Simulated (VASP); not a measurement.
# ScAlC2N2 in VASP: a series of runs

The runs below take ScAlC2N2 through single point, with PBE.

All numbers are computed with VASP 6.6.1; they aren't measurements. Logs are shortened: lines on timing, memory, paths and dates and some standing lists are left out, and cuts for length are marked.

## Step 1: The cell of the first run

The typed cell holds 6 atoms: a = 3.040 Å, b = 4.135 Å, c = 6.360 Å, α = 59.43°, β = 76.20°, γ = 68.48°.

## Step 2: Single point, PBE

File INCAR:

```
SYSTEM = ScAlC2N2
PREC = Accurate
ENCUT = 520
EDIFF = 1E-6
ISMEAR = 0
SIGMA = 0.1
LREAL = .False.
LASPH = .True.
NELM = 80
ALGO = Normal
ISIF = 2
LWAVE = .False.
LCHARG = .False.
GGA = PE
NBANDS = 25
```

File KPOINTS:

```
regular mesh
0
Gamma
  4 4 4
  0 0 0
```

File POSCAR:

```
ScAlC2N2
1.0
    2.9658301391      0.6349322373     -0.2129447122
    0.7061716677      4.0636759585      0.2942234893
    1.3929173714      2.6428479946      5.6147228249
Sc Al C N
1 1 2 2
Direct
    0.0000000000      0.0000000000      0.0000000000
    0.5000000000      0.5000000000      0.5000000000
    0.3164038297      0.1234121715      0.2431204110
    0.6835961703      0.8765878285      0.7568795890
    0.1500099011      0.3745565692      0.3257689973
    0.8499900989      0.6254434308      0.6742310027
```

Potentials or basis: VASP PAW PBE potentials, release 64 (Sc_sv, Al, C, N).

Launch:

```sh
$ cat potpaw_PBE.64/Sc_sv/POTCAR potpaw_PBE.64/Al/POTCAR potpaw_PBE.64/C/POTCAR potpaw_PBE.64/N/POTCAR > POTCAR
$ mpirun -np 1 vasp_std > vasp.out
```

OUTCAR:

```text
SYSTEM = ScAlC2N2
   PREC = Accurate
   ENCUT = 520
   EDIFF = 1E-6
   ISMEAR = 0
   LREAL = .False.
   LASPH = .True.
   NELM = 80
   ISIF = 2
   GGA = PE

 ion  position               nearest neighbor table
   1  0.000  0.000  0.000-   6 2.31   5 2.31   4 2.33   3 2.33   4 2.34   3 2.34   2 3.16   2 3.16
                             2 3.16   2 3.16
   2  0.500  0.500  0.500-   5 2.04   6 2.04   5 2.05   6 2.05   4 2.17   3 2.17   1 3.16   1 3.16
                             1 3.16   1 3.16
   3  0.316  0.123  0.243-   5 1.29   2 2.17   1 2.33   1 2.34
   4  0.684  0.877  0.757-   6 1.29   2 2.17   1 2.33   1 2.34
   5  0.150  0.375  0.326-   3 1.29   2 2.04   2 2.05   1 2.31
   6  0.850  0.625  0.674-   4 1.29   2 2.04   2 2.05   1 2.31

  LATTYP: Found a triclinic cell.
 ALAT       =     4.1375789416
 B/A-ratio  =     0.7348497321
 C/A-ratio  =     1.3412680003
 COS(alpha) =     0.0000989375
 COS(beta)  =     0.1622285097
 COS(gamma) =     0.3682535947

  Lattice vectors:

 A1 = (   2.2596584714,  -3.4287437212,  -0.5071682015)
 A2 = (   2.9658301391,   0.6349322373,  -0.2129447122)
 A3 = (   0.6867457037,  -1.4208279639,   5.3204993356)

Analysis of symmetry for initial positions (statically):
=====================================================================
 Subroutine PRICEL returns:
 Original cell was already a primitive cell.

 Routine SETGRP: Setting up the symmetry group for a
 triclinic supercell.

 Subroutine GETGRP returns: Found  2 space group operations
 (whereof  2 operations were pure point group operations)
 out of a pool of  2 trial point group operations.

The static configuration has the point symmetry S_2 .

Analysis of symmetry for dynamics (positions and initial velocities):
=====================================================================
 Subroutine PRICEL returns:
 Original cell was already a primitive cell.

 Routine SETGRP: Setting up the symmetry group for a
 triclinic supercell.

 Subroutine GETGRP returns: Found  2 space group operations
 (whereof  2 operations were pure point group operations)
 out of a pool of  2 trial point group operations.

The dynamic configuration has the point symmetry S_2 .

 Subroutine INISYM returns: Found  2 space group operations
 (whereof  2 operations are pure point group operations),
 and found     1 'primitive' translations

----------------------------------------------------------------------------------------

                                     Primitive cell

  volume of cell :      63.9141

  direct lattice vectors                    reciprocal lattice vectors
     2.965830139  0.634932237 -0.212944712     0.344819612 -0.055623573 -0.059361894
     0.706171668  4.063675959  0.294223489    -0.064582787  0.265183042 -0.108799669
     1.392917371  2.642847995  5.614722825     0.016461950 -0.016005746  0.181553150

  length of vectors
     3.040498777  4.135058425  6.360029617     0.354285734  0.293820268  0.182999252

  position of ions in fractional coordinates (direct lattice)
     0.000000000  0.000000000  0.000000000
     0.500000000  0.500000000  0.500000000
     0.316403830  0.123412172  0.243120411
     0.683596170  0.876587829  0.756879589
     0.150009901  0.374556569  0.325768997
     0.849990099  0.625443431  0.674231003

  ion indices of the primitive-cell ions
   primitive index   ion index
                 1           1
                 2           2
                 3           3
                 4           4
                 5           5
                 6           6

----------------------------------------------------------------------------------------

 KPOINTS: regular mesh

Automatic generation of k-mesh.
 Grid dimensions read from file:
 generate k-points for:    4    4    4

 Generating k-lattice:

  Cartesian coordinates                     Fractional coordinates (reciprocal lattice)
     0.086204903 -0.013905893 -0.014840473     0.250000000 -0.000000000 -0.000000000
    -0.016145697  0.066295761 -0.027199917    -0.000000000  0.250000000  0.000000000
     0.004115487 -0.004001436  0.045388288     0.000000000  0.000000000  0.250000000

  Length of vectors
     0.088571433  0.073455067  0.045749813

  Shift w.r.t. Gamma in fractional coordinates (k-lattice)
     0.000000000  0.000000000  0.000000000

 Subroutine IBZKPT returns following result:
 ===========================================

 Found     36 irreducible k-points:

 Following reciprocal coordinates:
            Coordinates               Weight
  0.000000  0.000000  0.000000      1.000000
  0.250000 -0.000000  0.000000      2.000000
  0.500000 -0.000000  0.000000      1.000000
  0.000000  0.250000 -0.000000      2.000000
  0.250000  0.250000 -0.000000      2.000000
  0.500000  0.250000  0.000000      2.000000
[... 16 lines left out ...]
 -0.000000 -0.250000  0.250000      2.000000
  0.250000 -0.250000  0.250000      2.000000
 [... further k-points ...]
   k-points           NKPTS =     36   k-points in BZ     NKDIM =     36   number of bands    NBANDS=     25
   number of dos      NEDOS =    301   number of ions     NIONS =      6
   total plane-waves  NPLWV =  36864
   dimension x,y,z NGX =    24 NGY =   32 NGZ =   48
   dimension x,y,z NGXF=    48 NGYF=   64 NGZF=   96
   ions per type =               1   1   2   2
   NGX,Y,Z   is equivalent  to a cutoff of  13.12, 12.87, 12.55 a.u.
   NGXF,Y,Z  is equivalent  to a cutoff of  26.25, 25.73, 25.09 a.u.
 SYSTEM =  ScAlC2N2
   PREC   = accura    normal or accurate (medium, high low for compatibility)
   ISTART =      0    job   : 0-new  1-cont  2-samecut
   ICHARG =      2    charge: 1-file 2-atom 10-const
   ISPIN  =      1    spin polarized calculation?
   LNONCOLLINEAR =      F non collinear calculations
   LSORBIT =      F    spin-orbit coupling
   LASPH  =      T    aspherical Exc in radial PAW
   ENCUT  =  520.0 eV  38.22 Ry    6.18 a.u.   5.65  7.69 11.83*2*pi/ulx,y,z
   NELM   =     80;   NELMIN=  2; NELMDL= -5     # of ELM steps
   EDIFF  = 0.1E-05   stopping-criterion for ELM
   LREAL  =      F    real-space projection
   EDIFFG = 0.1E-04   stopping-criterion for IOM
   NSW    =      0    number of steps for IOM
   IBRION =     -1    ionic relax: 0-MD 1-quasi-New 2-CG
   NFREE  =      0    steps in history (QN), initial steepest desc. (CG)
   ISIF   =      2    stress and relaxation
   ISYM   =      2    0-nonsym 1-usesym 2-fastsym
   POTIM  = 0.5000    time-step for ionic-motion
   TEBEG  =    0.0;   TEEND  =   0.0 temperature during run
   PSTRESS=    0.0 pullay stress
   NELECT =      32.0000    total number of electrons
   NUPDOWN=      -1.0000    fix difference up-down
   EMIN   =  10.00;   EMAX   =-10.00  energy-range for DOS
   EFERMI =   0.00;   METHOD = LEGACY
   ISMEAR =     0;   SIGMA  =   0.10  broadening in eV -4-tet -1-fermi 0-gaus
   EFERMI_NEDOS =   21; number of points for ismear=-14 and -15
   IALGO  =     38    algorithm
   IMIX   =      4    mixing-type and parameters
     AMIX     =   0.40;   BMIX     =  1.00
     AMIX_MAG =   1.60;   BMIX_MAG =  1.00
  volume/ion in A,a.u.               =      10.65        71.89
  Fermi-wavevector in a.u.,A,eV,Ry     =   1.299948  2.456546 22.992008  1.689865
  Thomas-Fermi vector in A             =   2.431179
   LORBIT       =      0    0 simple, 1 ext, 2 COOP (PROOUT), +10 PAW based schemes
   GGA     = PE    functional components
   LHFCALC =     F    Hartree Fock is set to
   AEXX    =    0.0000 exact exchange contribution
   IVDW    =     0    specifies the selected vdW correction
   LEPSILON=     F    determine dielectric tensor
   LRPA    =     F    only Hartree local field effects (RPA)
 non-spin polarized calculation
 Gauss-broadening in eV      SIGMA  =   0.10
  energy-cutoff  :      520.00
  volume of cell :       63.91
 maximum number of plane-waves:      1742
 NGX is ok and might be reduce to    24

 number of electron      32.0000003 magnetization

 Free energy of the ion-electron system (eV)
  ---------------------------------------------------
  ext. energy  EPLUGINS =         0.00000000
  ---------------------------------------------------
  free energy    TOTEN  =       -46.07976049 eV

  energy without entropy =      -46.06299979  energy(sigma->0) =      -46.07138014

 E-fermi :   6.7231     XC(G=0): -11.1135

 val. band max:        6.7099336248   @ k =   0.0000   0.0000   0.2500
 cond. band min:       6.7437582973   @ k =  -0.2500  -0.2500   0.2500
 fundamental gap:      0.0338246726
 Fermi energy:         6.7231054661

 k-point     1 :       0.0000    0.0000    0.0000
  band No.  band energies     occupation
      1     -42.8203      2.00000
      2     -21.5805      2.00000
      3     -21.4495      2.00000
      4     -21.2943      2.00000
      5     -12.7219      2.00000
      6     -11.5915      2.00000
[... 17 lines left out ...]
     24      12.9542      0.00000
     25      13.2161      0.00000

 k-point     2 :       0.2500   -0.0000    0.0000
  band No.  band energies     occupation
      1     -42.7950      2.00000
      2     -21.5614      2.00000
      3     -21.5247      2.00000
      4     -21.4128      2.00000
      5     -12.3084      2.00000
      6     -11.4901      2.00000
[... 17 lines left out ...]
     24      13.7082      0.00000
     25      14.7699      0.00000

 k-point     3 :       0.5000   -0.0000    0.0000
  band No.  band energies     occupation
      1     -42.7695      2.00000
      2     -21.7485      2.00000
      3     -21.5409      2.00000
      4     -21.3747      2.00000
      5     -11.7487      2.00000
      6     -11.4801      2.00000
[... 17 lines left out ...]
     24      13.2453      0.00000
     25      13.9944      0.00000

 k-point     4 :       0.0000    0.2500   -0.0000
  band No.  band energies     occupation
      1     -42.8193      2.00000
      2     -21.5949      2.00000
      3     -21.4556      2.00000
      4     -21.2959      2.00000
      5     -12.4424      2.00000
      6     -11.7375      2.00000
[... 17 lines left out ...]
     24      12.5266      0.00000
     25      12.9196      0.00000

 k-point     5 :       0.2500    0.2500   -0.0000
  band No.  band energies     occupation
      1     -42.7949      2.00000
      2     -21.5624      2.00000
      3     -21.5246      2.00000
      4     -21.4133      2.00000
      5     -12.2364      2.00000
      6     -11.5694      2.00000
[... 17 lines left out ...]
     24      13.7545      0.00000
     25      14.4183      0.00000

 k-point     6 :       0.5000    0.2500    0.0000
  band No.  band energies     occupation
      1     -42.7695      2.00000
      2     -21.7478      2.00000
      3     -21.5420      2.00000
      4     -21.3752      2.00000
      5     -11.7104      2.00000
      6     -11.5119      2.00000
[... 17 lines left out ...]
     24      13.6934      0.00000
     25      13.9937      0.00000
[... 393 lines left out ...]
 k-point    21 :       0.5000    0.5000    0.2500
  band No.  band energies     occupation
      1     -42.7695      2.00000
      2     -21.7483      2.00000
      3     -21.5415      2.00000
      4     -21.3751      2.00000
      5     -11.7101      2.00000
      6     -11.5119      2.00000
[... 17 lines left out ...]
     24      13.4687      0.00000
     25      13.9438      0.00000

 k-point    22 :      -0.2500    0.5000    0.2500
  band No.  band energies     occupation
      1     -42.7940      2.00000
      2     -21.5766      2.00000
      3     -21.5260      2.00000
      4     -21.4175      2.00000
      5     -12.0153      2.00000
      6     -11.6150      2.00000
[... 17 lines left out ...]
     24      13.7283      0.00000
     25      13.9658      0.00000

 k-point    23 :      -0.0000   -0.2500    0.2500
  band No.  band energies     occupation
      1     -42.8193      2.00000
      2     -21.5956      2.00000
      3     -21.4568      2.00000
      4     -21.2959      2.00000
      5     -12.3770      2.00000
      6     -11.8006      2.00000
[... 17 lines left out ...]
     24      12.7019      0.00000
     25      13.4023      0.00000

 k-point    24 :       0.2500   -0.2500    0.2500
  band No.  band energies     occupation
      1     -42.7940      2.00000
      2     -21.5773      2.00000
      3     -21.5259      2.00000
      4     -21.4177      2.00000
      5     -11.9773      2.00000
      6     -11.6528      2.00000
[... 17 lines left out ...]
     24      13.8331      0.00000
     25      14.0860      0.00000

 [... further k-points ...]
[... 5 lines left out ...]
  --------------------------------------------------------------------------------------
  -------------------------------------------------------------------------------------
  Total        0.0649042      0.3436354      0.2657940     -0.0186973      0.1126212      0.0006201
  in kB        1.6269981      8.6141402      6.6628390     -0.4686987      2.8231525      0.0155450
  external PRESSURE =       5.6346591 kB  Pullay stress =       0.0000000 kB

 VOLUME and BASIS-vectors are now :
 -----------------------------------------------------------------------------
  energy-cutoff  :      520.00
  volume of cell :       63.91
      direct lattice vectors                 reciprocal lattice vectors
     2.965830139  0.634932237 -0.212944712     0.344819612 -0.055623573 -0.059361894
     0.706171668  4.063675959  0.294223489    -0.064582787  0.265183042 -0.108799669
     1.392917371  2.642847995  5.614722825     0.016461950 -0.016005746  0.181553150

 POSITION                                       TOTAL-FORCE (eV/Angst)
 -----------------------------------------------------------------------------------
      0.00000      0.00000      0.00000         0.000000      0.000000      0.000000
      2.53246      3.67073      2.84800         0.000000     -0.000000      0.000000
      1.36420      1.34493      1.33399         0.024182     -0.109395     -0.026447
      3.70072      5.99652      4.36201        -0.024182      0.109395      0.026447
      1.16317      2.47828      1.90736        -0.014980      0.083001      0.077825
      3.90174      4.86318      3.78864         0.014980     -0.083001     -0.077825
 -----------------------------------------------------------------------------------
    total drift:                               -0.000000      0.000000      0.000000

  FREE ENERGIE OF THE ION-ELECTRON SYSTEM (eV)
  ---------------------------------------------------
  free  energy   TOTEN  =       -46.0797604950 eV

  energy  without entropy=      -46.0629997881  energy(sigma->0) =      -46.07138014
```

Run time: 25 s. Hardware: 1 thread of Intel Xeon 6975P-C (Granite Rapids), shared host; peak memory 0.21 GiB.

What came out:

| Quantity | Value |
| --- | --- |
| Free energy | -46.0798 eV |
| Pressure | 0.6 GPa |
| Largest force | 0.115 eV/Å |
| Band gap on the k mesh | zero (bands 16 and 17 overlap by 1.47 eV) |

Forces on the atoms (eV/Å):
```
Sc   0.000  0.000  0.000
Al   0.000  0.000  0.000
C    0.024 -0.109 -0.026
C   -0.024  0.109  0.026
N   -0.015  0.083  0.078
N    0.015 -0.083 -0.078
```

Levels at points of the mesh, in eV from the Fermi level:
```csv
k point,band 13,band 14,band 15,band 16,band 17,band 18,band 19,band 20
"(0.00, 0.00, 0.00)",-4.11,-3.81,-0.60,-0.57,0.35,0.36,1.42,2.23
"(0.50, 0.00, 0.00)",-5.36,-4.77,-1.78,-1.42,-0.95,1.79,2.16,2.43
"(0.00, 0.50, 0.00)",-4.72,-4.22,-0.46,-0.35,1.05,1.44,2.61,3.01
"(0.50, 0.50, 0.00)",-4.77,-4.61,-2.62,-0.14,0.10,0.78,1.30,1.95
"(0.00, 0.00, 0.50)",-4.46,-4.34,-2.44,-0.25,0.61,1.08,2.43,2.79
"(0.50, 0.00, 0.50)",-4.77,-4.61,-2.60,-0.14,0.09,0.78,1.30,1.95
"(0.00, 0.50, 0.50)",-4.59,-4.31,-1.24,0.51,0.84,2.10,2.52,3.05
"(0.50, 0.50, 0.50)",-5.35,-4.77,-1.79,-1.42,-0.95,1.79,2.16,2.42
```

Caveat: the k points lie up to 0.56 Å⁻¹ apart, too coarse for converged energies and pressures of a metal.

## Step 3: Single point, PBE

File INCAR:

```
SYSTEM = ScAlC2N2
  PREC = Accurate
  ENCUT = 520
  EDIFF = 1E-6
  ISMEAR = 0
  SIGMA = 0.2
  LREAL = .False.
  LASPH = .True.
  NELM = 60
  ALGO = Normal
  ISIF = 2
  LWAVE = .False.
  LCHARG = .True.
  GGA = PE
  LELF = .True.
  LVHAR = .True.
  NBANDS = 44
```

File KPOINTS:

```
Automatic mesh
0
Gamma
  8 8 2
  0 0 0
```

File POSCAR:

```
ScAlC2N2
1.0
    0.0000000000     -3.0560296972      0.0000000000
   -3.8559916832      1.5280148486      0.0071332902
    1.9404416124      0.0000000000    -10.8465071045
Sc Al C N
2 2 4 4
Direct
    1.0000000000      1.0000000000      1.0000000000
    1.0000000000      1.0000000000      0.5000000000
    0.5000000000      0.0000000000      0.7500000000
    0.5000000000      0.0000000000      0.2500000000
    0.3184479707      0.6368959413      0.8778213306
    0.3184479707      0.6368959413      0.3778213306
    0.6815520293      0.3631040587      0.6221786694
    0.6815520293      0.3631040587      0.1221786694
    0.1510676711      0.3021353421      0.8374921245
    0.1510676711      0.3021353421      0.3374921245
    0.8489323289      0.6978646579      0.6625078755
    0.8489323289      0.6978646579      0.1625078755
```

Potentials or basis: VASP PAW PBE potentials, release 64 (Sc_sv, Al, C, N).

Launch:

```sh
$ cat potpaw_PBE.64/Sc_sv/POTCAR potpaw_PBE.64/Al/POTCAR potpaw_PBE.64/C/POTCAR potpaw_PBE.64/N/POTCAR > POTCAR
$ mpirun -np 1 vasp_std > vasp.out
```

It took 2.3 min on 1 thread of Intel Xeon 6975P-C (Granite Rapids), shared host; peak memory 0.36 GiB.

Results (log left out):

```yaml
Free_energy: -92.2494 eV
Pressure: 0.4 GPa
Largest_force: 0.118 eV/Å
Band_gap_on_the_k_mesh: zero (bands 32 and 33 overlap by 1.33 eV)
```

Forces on the atoms (eV/Å):
```
Sc   0.000  0.000  0.000
Sc   0.000  0.000  0.000
Al   0.000  0.000  0.000
Al   0.000  0.000  0.000
C   -0.083  0.000 -0.021
C   -0.083  0.000 -0.021
C    0.083  0.000  0.021
C    0.083  0.000  0.021
N    0.108  0.000  0.047
N    0.108  0.000  0.047
N   -0.108  0.000 -0.047
N   -0.108  0.000 -0.047
```

Stress tensor (GPa, compression positive):
```
0.62 0.00 0.15
0.00 0.08 0.00
0.15 0.00 0.49
```

Levels at points of the mesh, in eV from the Fermi level:
```
           k point  band 29  band 30  band 31  band 32  band 33  band 34  band 35  band 36
(0.00, 0.00, 0.00)    -2.36    -0.49    -0.49    -0.31     0.31     0.42     0.68     1.13
(0.50, 0.00, 0.00)    -2.57    -1.70    -1.38    -0.91    -0.10     0.20     0.86     1.32
(0.00, 0.50, 0.00)    -1.29    -0.41    -0.32     0.56     0.79     1.02     1.44     2.21
(0.00, 0.00, 0.50)    -1.76    -1.76    -0.06    -0.06     0.56     0.56     0.69     0.69
(0.50, 0.00, 0.50)    -2.29    -2.29    -0.82    -0.82    -0.24    -0.24     1.34     1.34
(0.00, 0.50, 0.50)    -1.14    -1.14     0.41     0.41     0.89     0.89     1.70     1.70
```

The gap in the log of VASP goes by the Fermi energy; the results here count the filled bands.